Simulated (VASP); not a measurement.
# SiC (Cm) in VASP: a series of runs

SiC is run at these levels: r2SCAN; tasks: single point.

Program: VASP 6.6.1. These are calculated values, not measurements. Logs are shortened: lines on timing, memory, paths and dates and some standing lists are left out, and cuts for length are marked.

## Step 1: The cell of the first run

Symmetry: Cm, No. 8, monoclinic system. The conventional cell has a = 5.330 Å, b = 3.078 Å, c = 10.116 Å, α = 90.00°, β = 95.04°, γ = 90.00°. Within 2.5 Å of Si (site symmetry m) lie 4 C at 1.89 Å. Within 2.5 Å of Si (site symmetry m) lie 4 C at 1.89 to 2.09 Å. Within 2.5 Å of Si (site symmetry m) lie 4 C at 1.88 to 1.89 Å. Si (site symmetry m) has 4 C at 1.88 to 1.89 Å within 2.5 Å. Within 2.5 Å of C (site symmetry m) lie 4 Si at 1.88 to 1.89 Å. C (site symmetry m) has 4 Si at 1.88 to 2.09 Å within 2.5 Å. C (site symmetry m) has 4 Si at 1.89 Å within 2.5 Å. Within 2.5 Å of C (site symmetry m) lie 4 Si at 1.89 Å.

## Step 2: Single point, r2SCAN (the part above a cut slid along it)

Contents of POSCAR:

```
SiC
1.0
   -1.5387796673     -2.6652445653      0.0000000000
    1.5387796672     -2.6652445654      0.0000000000
    0.0000000000     -0.8885925381     10.0767691650
Si C
4 4
Direct
    0.2343072622      0.2343072622      0.5940376193
    0.6509905955      0.6509905955      0.0940376193
   -0.0573603334     -0.0573603334      0.3440931819
   -0.1407103334     -0.1407103334      0.8440931819
    0.2656524658      0.2656524658      0.4060040042
    0.5156357992      0.5156357992      0.9060040042
    0.9738840788     -0.0261159212      0.1566641945
    0.8905340788     -0.1094659212      0.6566641945
```

Contents of INCAR.step1:

```
SYSTEM = SiC
ALGO = Normal
EDIFF = 1E-4
ENCUT = 520
GGA = PE
ISMEAR = 0
LASPH = .True.
LCHARG = .False.
LREAL = .False.
LWAVE = .True.
NBANDS = 26
NELM = 80
PREC = Accurate
SIGMA = 0.05
```

Contents of INCAR.step2:

```
SYSTEM = SiC
ALGO = Normal
EDIFF = 1E-6
ENCUT = 520
ISIF = 2
ISMEAR = 0
ISTART = 1
LASPH = .True.
LCHARG = .False.
LMIXTAU = .True.
LREAL = .False.
LWAVE = .False.
METAGGA = R2SCAN
NBANDS = 26
NELM = 80
PREC = Accurate
SIGMA = 0.05
```

Contents of KPOINTS:

```
k-points
0
Gamma
  8 8 3
  0 0 0
```

Potentials or basis: VASP PAW PBE potentials, release 64 (Si, C).

Run with:

```
$ cat potpaw_PBE.64/Si/POTCAR potpaw_PBE.64/C/POTCAR > POTCAR
$ cp INCAR.step1 INCAR
$ mpirun -np 1 vasp_std > vasp.out
$ cp INCAR.step2 INCAR
$ mpirun -np 1 vasp_std > vasp.out
```

OUTCAR:

```text
SYSTEM = SiC
   EDIFF = 1E-6
   ENCUT = 520
   ISIF = 2
   ISMEAR = 0
   ISTART = 1
   LASPH = .True.
   LREAL = .False.
   METAGGA = R2SCAN
   NELM = 80
   PREC = Accurate

 ion  position               nearest neighbor table
   1  0.234  0.234  0.594-   8 1.89   8 1.89   8 1.89   5 1.89   3 3.08   3 3.08   3 3.08   4 3.08
                             4 3.08   4 3.08
   2  0.651  0.651  0.094-   7 1.89   7 1.89   7 1.89   6 2.09   4 2.67   3 3.08   3 3.08   3 3.08

   3  0.943  0.943  0.344-   5 1.88   5 1.88   5 1.88   7 1.89   1 3.08   1 3.08   1 3.08   2 3.08
                             2 3.08   2 3.08
   4  0.859  0.859  0.844-   6 1.88   6 1.88   6 1.88   8 1.89   2 2.67   1 3.08   1 3.08   1 3.08

   5  0.266  0.266  0.406-   3 1.88   3 1.88   3 1.88   1 1.89
   6  0.516  0.516  0.906-   4 1.88   4 1.88   4 1.88   2 2.09
   7  0.974  0.974  0.157-   2 1.89   2 1.89   2 1.89   3 1.89
   8  0.891  0.891  0.657-   1 1.89   1 1.89   1 1.89   4 1.89

  LATTYP: Found a base centered monoclinic cell.
 ALAT       =     5.3304891307
 B/A-ratio  =     0.5773502692
 C/A-ratio  =     1.8977381075
 COS(beta)  =    -0.0878414147

  Lattice vectors:

 A1 = (   1.5387796673,   2.6652445653,   0.0000000000)
 A2 = (  -1.5387796672,   2.6652445654,   0.0000000000)
 A3 = (   0.0000000000,  -0.8885925381,  10.0767691650)

Analysis of symmetry for initial positions (statically):
=====================================================================
 Subroutine PRICEL returns:
 Original cell was already a primitive cell.

 Routine SETGRP: Setting up the symmetry group for a
 base centered monoclinic supercell.

 Subroutine GETGRP returns: Found  2 space group operations
 (whereof  2 operations were pure point group operations)
 out of a pool of  4 trial point group operations.

The static configuration has the point symmetry C_1h.

Analysis of symmetry for dynamics (positions and initial velocities):
=====================================================================
 Subroutine PRICEL returns:
 Original cell was already a primitive cell.

 Routine SETGRP: Setting up the symmetry group for a
 base centered monoclinic supercell.

 Subroutine GETGRP returns: Found  2 space group operations
 (whereof  2 operations were pure point group operations)
 out of a pool of  4 trial point group operations.

The dynamic configuration has the point symmetry C_1h.

 Subroutine INISYM returns: Found  2 space group operations
 (whereof  2 operations are pure point group operations),
 and found     1 'primitive' translations

----------------------------------------------------------------------------------------

                                     Primitive cell

  volume of cell :      82.6542

  direct lattice vectors                    reciprocal lattice vectors
    -1.538779667 -2.665244565  0.000000000    -0.324932809 -0.187600045 -0.016543001
     1.538779667 -2.665244565  0.000000000     0.324932809 -0.187600045 -0.016543001
     0.000000000 -0.888592538 10.076769165     0.000000000  0.000000000  0.099238157

  length of vectors
     3.077559334  3.077559335 10.115872355     0.375564613  0.375564613  0.099238157

  position of ions in fractional coordinates (direct lattice)
     0.234307262  0.234307262  0.594037619
     0.650990595  0.650990595  0.094037619
     0.942639667  0.942639667  0.344093182
     0.859289667  0.859289667  0.844093182
     0.265652466  0.265652466  0.406004004
     0.515635799  0.515635799  0.906004004
     0.973884079  0.973884079  0.156664195
     0.890534079  0.890534079  0.656664195

  ion indices of the primitive-cell ions
   primitive index   ion index
                 1           1
                 2           2
                 3           3
                 4           4
                 5           5
                 6           6
                 7           7
                 8           8

----------------------------------------------------------------------------------------

 KPOINTS: k-points

Automatic generation of k-mesh.
 Grid dimensions read from file:
 generate k-points for:    8    8    3

 Generating k-lattice:

  Cartesian coordinates                     Fractional coordinates (reciprocal lattice)
    -0.040616601 -0.023450006 -0.002067875     0.125000000 -0.000000000 -0.000000000
     0.040616601 -0.023450006 -0.002067875    -0.000000000  0.125000000 -0.000000000
     0.000000000  0.000000000  0.033079386     0.000000000  0.000000000  0.333333333

  Length of vectors
     0.046945577  0.046945577  0.033079386

  Shift w.r.t. Gamma in fractional coordinates (k-lattice)
     0.000000000  0.000000000  0.000000000

 Subroutine IBZKPT returns following result:
 ===========================================

 Found     57 irreducible k-points:

 Following reciprocal coordinates:
            Coordinates               Weight
  0.000000  0.000000  0.000000      1.000000
  0.125000  0.000000  0.000000      4.000000
  0.250000  0.000000  0.000000      4.000000
  0.375000  0.000000  0.000000      4.000000
  0.500000  0.000000  0.000000      2.000000
  0.125000  0.125000 -0.000000      2.000000
[... 16 lines left out ...]
  0.125000  0.000000  0.333333      4.000000
  0.250000  0.000000  0.333333      4.000000
 [... further k-points ...]
   k-points           NKPTS =     57   k-points in BZ     NKDIM =     57   number of bands    NBANDS=     26
   number of dos      NEDOS =    301   number of ions     NIONS =      8
   total plane-waves  NPLWV =  46080
   dimension x,y,z NGX =    24 NGY =   24 NGZ =   80
   dimension x,y,z NGXF=    48 NGYF=   48 NGZF=  160
   ions per type =               4   4
   NGX,Y,Z   is equivalent  to a cutoff of  12.96, 12.96, 13.15 a.u.
   NGXF,Y,Z  is equivalent  to a cutoff of  25.93, 25.93, 26.29 a.u.
 SYSTEM =  SiC
   PREC   = accura    normal or accurate (medium, high low for compatibility)
   ISTART =      1    job   : 0-new  1-cont  2-samecut
   ICHARG =      0    charge: 1-file 2-atom 10-const
   ISPIN  =      1    spin polarized calculation?
   LNONCOLLINEAR =      F non collinear calculations
   LSORBIT =      F    spin-orbit coupling
   LASPH  =      T    aspherical Exc in radial PAW
   ENCUT  =  520.0 eV  38.22 Ry    6.18 a.u.   5.72  5.72 18.81*2*pi/ulx,y,z
   NELM   =     80;   NELMIN=  2; NELMDL=  0     # of ELM steps
   EDIFF  = 0.1E-05   stopping-criterion for ELM
   LREAL  =      F    real-space projection
   EDIFFG = 0.1E-04   stopping-criterion for IOM
   NSW    =      0    number of steps for IOM
   IBRION =     -1    ionic relax: 0-MD 1-quasi-New 2-CG
   NFREE  =      0    steps in history (QN), initial steepest desc. (CG)
   ISIF   =      2    stress and relaxation
   ISYM   =      2    0-nonsym 1-usesym 2-fastsym
   POTIM  = 0.5000    time-step for ionic-motion
   TEBEG  =    0.0;   TEEND  =   0.0 temperature during run
   PSTRESS=    0.0 pullay stress
   NELECT =      32.0000    total number of electrons
   NUPDOWN=      -1.0000    fix difference up-down
   EMIN   =  10.00;   EMAX   =-10.00  energy-range for DOS
   EFERMI =   0.00;   METHOD = LEGACY
   ISMEAR =     0;   SIGMA  =   0.05  broadening in eV -4-tet -1-fermi 0-gaus
   EFERMI_NEDOS =   21; number of points for ismear=-14 and -15
   IALGO  =     38    algorithm
   IMIX   =      4    mixing-type and parameters
     AMIX     =   0.40;   BMIX     =  1.00
     AMIX_MAG =   1.60;   BMIX_MAG =  1.00
  volume/ion in A,a.u.               =      10.33        69.72
  Fermi-wavevector in a.u.,A,eV,Ry     =   1.193172  2.254769 19.370077  1.423661
  Thomas-Fermi vector in A             =   2.329193
   LORBIT       =      0    0 simple, 1 ext, 2 COOP (PROOUT), +10 PAW based schemes
   METAGGA = R2SCAN    functional components
   LHFCALC =     F    Hartree Fock is set to
   AEXX    =    0.0000 exact exchange contribution
   IVDW    =     0    specifies the selected vdW correction
   LEPSILON=     F    determine dielectric tensor
   LRPA    =     F    only Hartree local field effects (RPA)
 non-spin polarized calculation
 Gauss-broadening in eV      SIGMA  =   0.05
  energy-cutoff  :      520.00
  volume of cell :       82.65
 maximum number of plane-waves:      2242
   NGX = 11   NGY = 11   NGZ = 37

 number of electron      32.0000002 magnetization

 Free energy of the ion-electron system (eV)
  ---------------------------------------------------
  ext. energy  EPLUGINS =         0.00000000
  ---------------------------------------------------
  free energy    TOTEN  =       -76.18775295 eV

  energy without entropy =      -76.18775295  energy(sigma->0) =      -76.18775295

 E-fermi :   8.6530     XC(G=0): -11.9675

 val. band max:        8.4323188113   @ k =   0.0000   0.0000   0.0000
 cond. band min:       9.4637577559   @ k =   0.5000   0.5000  -0.0000
 fundamental gap:      1.0314389446
 Fermi energy:         8.6530293577

 k-point     1 :       0.0000    0.0000    0.0000
  band No.  band energies     occupation
      1      -8.1848      2.00000
      2      -6.9806      2.00000
      3      -6.9091      2.00000
      4      -4.5612      2.00000
      5      -0.7521      2.00000
      6       3.4734      2.00000
[... 18 lines left out ...]
     25      16.3202      0.00000
     26      16.5974      0.00000

 k-point     2 :       0.1250    0.0000    0.0000
  band No.  band energies     occupation
      1      -7.9022      2.00000
      2      -6.7324      2.00000
      3      -6.6122      2.00000
      4      -4.3303      2.00000
      5      -0.4885      2.00000
      6       3.5034      2.00000
[... 18 lines left out ...]
     25      16.3583      0.00000
[... 608 lines left out ...]
     25      16.4034      0.00000
     26      16.6529      0.00000

 k-point    24 :       0.2500    0.0000    0.3333
  band No.  band energies     occupation
      1      -6.9709      2.00000
      2      -6.4662      2.00000
      3      -5.1476      2.00000
      4      -4.0602      2.00000
      5       0.6957      2.00000
      6       1.9598      2.00000
[... 18 lines left out ...]
     25      17.1989      0.00000
     26      17.7344      0.00000

 [... further k-points ...]

------------------------ aborting loop because EDIFF is reached ----------------------------------------

  FORCE on cell =-STRESS in cart. coord.  units (eV):
  Direction    XX          YY          ZZ          XY          YZ          ZX
  --------------------------------------------------------------------------------------
  -------------------------------------------------------------------------------------
  Total        0.8882732     -3.5383764      0.6061369     -0.0000000      4.7936385      0.0000000
  in kB       17.2183813    -68.5882616     11.7494219     -0.0000000     92.9203951      0.0000000
  external PRESSURE =     -13.2068195 kB  Pullay stress =       0.0000000 kB

 VOLUME and BASIS-vectors are now :
 -----------------------------------------------------------------------------
  energy-cutoff  :      520.00
  volume of cell :       82.65
      direct lattice vectors                 reciprocal lattice vectors
    -1.538779667 -2.665244565  0.000000000    -0.324932809 -0.187600045 -0.016543001
     1.538779667 -2.665244565  0.000000000     0.324932809 -0.187600045 -0.016543001
     0.000000000 -0.888592538 10.076769165     0.000000000  0.000000000  0.099238157

 POSITION                                       TOTAL-FORCE (eV/Angst)
 -----------------------------------------------------------------------------------
     -0.00000     -1.77683      5.98598         0.000000      0.050092      0.078779
     -0.00000     -3.55366      0.94760         0.000000      2.229437     -0.247254
     -0.00000     -5.33049      3.46735         0.000000      0.067598      0.142844
     -0.00000     -5.33049      8.50573        -0.000000     -0.367469     -0.282315
     -0.00000     -1.77683      4.09121         0.000000      0.006208     -0.060340
     -0.00000     -3.55366      9.12959        -0.000000     -1.563870      0.437468
     -0.00000     -5.33049      1.57867        -0.000000     -0.273209      0.080080
     -0.00000     -5.33049      6.61705        -0.000000     -0.148787     -0.149261
 -----------------------------------------------------------------------------------
    total drift:                               -0.000000     -0.000124     -0.000539

  FREE ENERGIE OF THE ION-ELECTRON SYSTEM (eV)
  ---------------------------------------------------
  free  energy   TOTEN  =       -76.1877529505 eV

  energy  without entropy=      -76.1877529505  energy(sigma->0) =      -76.18775295
```

Run time: 5.8 min. Hardware: 1 thread of Intel Xeon Platinum 8259CL at 2.50GHz (Skylake/Cascade Lake), shared host; peak memory 0.26 GiB.

Results:

```
Free energy            : -76.1878 eV
Pressure               : -1.3 GPa
Largest force          : 2.243 eV/Å
Band gap on the k mesh : 1.03 eV (least direct gap 2.19 eV)
```

Forces on the atoms (eV/Å):
```
Si   0.000  0.050  0.079
Si   0.000  2.229 -0.247
Si   0.000  0.068  0.143
Si   0.000 -0.367 -0.282
C    0.000  0.006 -0.060
C    0.000 -1.564  0.437
C    0.000 -0.273  0.080
C    0.000 -0.149 -0.149
```

Levels at points of the mesh, in eV from the valence-band top:
```csv
k point,band 14,band 15,band 16,band 17,band 18,band 19
"(0.00, 0.00, 0.00)",-0.55,-0.23,0.00,4.83,5.49,6.09
"(0.50, 0.00, 0.00)",-2.53,-1.92,-1.39,1.91,2.83,3.86
"(0.50, 0.50, 0.00)",-2.77,-1.51,-1.16,1.03,2.65,4.08
```

Caveat: the cell differs from its parent crystal (the part above a cut slid along it); the stress differs along the axes, from -7 to 2 GPa; the PAW data sets were made with another functional, which shifts forces and pressure a little.

## Step 3: Single point, r2SCAN (the part above a cut slid along it)

Contents of POSCAR:

```
SiC
1.0
   -1.5387796673     -2.6652445653      0.0000000000
    1.5387796672     -2.6652445654      0.0000000000
   -0.0000000001     -2.6652445653     10.0767691650
Si C
4 4
Direct
    0.0363145237      0.0363145237      0.5940376193
    0.6196478570      0.6196478570      0.0940376193
   -0.1720465910     -0.1720465910      0.3440931819
   -0.4220465910     -0.4220465910      0.8440931819
    0.1303313312      0.1303313312      0.4060040042
    0.2136646646      0.2136646646      0.9060040042
    0.9216679027     -0.0783320973      0.1566641945
    0.6716679027     -0.3283320972      0.6566641945
```

Contents of INCAR.step1:

```
SYSTEM = SiC
PREC = Accurate ; ENCUT = 520
ISMEAR = 0 ; SIGMA = 0.05
LREAL = .False. ; LASPH = .True.
NELM = 100 ; NBANDS = 26
GGA = PE ; ALGO = Normal
EDIFF = 1E-4 ; LWAVE = .True.
LCHARG = .False.
```

Contents of INCAR.step2:

```
SYSTEM = SiC
PREC = Accurate ; ENCUT = 520
EDIFF = 1E-6 ; ISMEAR = 0
SIGMA = 0.05 ; LREAL = .False.
LASPH = .True. ; NELM = 100
ALGO = Normal ; ISIF = 2
LWAVE = .False. ; LCHARG = .False.
METAGGA = R2SCAN ; LMIXTAU = .True.
NBANDS = 26 ; ISTART = 1
```

Contents of KPOINTS:

```
regular mesh
0
Gamma
  8 8 3
  0 0 0
```

Potentials or basis: VASP PAW PBE potentials, release 64 (Si, C).

Run with:

```
$ cat potpaw_PBE.64/Si/POTCAR potpaw_PBE.64/C/POTCAR > POTCAR
$ cp INCAR.step1 INCAR
$ mpirun -np 1 vasp_std > vasp.out
$ cp INCAR.step2 INCAR
$ mpirun -np 1 vasp_std > vasp.out
```

Run time: 4.7 min. Hardware: 1 thread of Intel Xeon Platinum 8259CL at 2.50GHz (Skylake/Cascade Lake), shared host; peak memory 0.26 GiB.

It converged, with:

| Property | Result |
| --- | --- |
| Free energy | -75.0698 eV |
| Pressure | -1.8 GPa |
| Largest force | 1.192 eV/Å |
| Band gap on the k mesh | 0.87 eV (least direct gap 1.47 eV) |

Forces on the atoms (eV/Å):
```
Si   0.000  0.015  0.107
Si   0.000 -0.353 -0.356
Si   0.000  0.305  0.336
Si   0.000  0.499 -0.153
C    0.000 -0.016 -0.075
C    0.000 -1.178 -0.183
C    0.000  0.865  0.546
C    0.000 -0.136 -0.223
```

Stress tensor (GPa, compression positive):
```
-10.43   0.00   0.00
  0.00   0.15   5.75
  0.00   5.75   4.92
```

Levels at points of the mesh, in eV from the valence-band top:
```tsv
k point	band 13	band 14	band 15	band 16	band 17	band 18	band 19	band 20
(0.00, 0.00, 0.00)	-0.77	-0.63	-0.47	-0.03	4.59	5.43	6.12	6.33
(0.50, 0.00, 0.00)	-3.17	-2.70	-1.91	-0.60	0.87	3.06	3.14	4.10
(0.50, 0.50, 0.00)	-3.00	-2.95	-2.22	-1.66	1.59	3.02	3.33	4.58
```

Caveat: the cell differs from its parent crystal (the part above a cut slid along it); the stress differs along the axes, from -10 to 5 GPa; the PAW data sets were made with another functional, which shifts forces and pressure a little. A k mesh can miss the band edges.

(Part 1 of 2 ends here.)
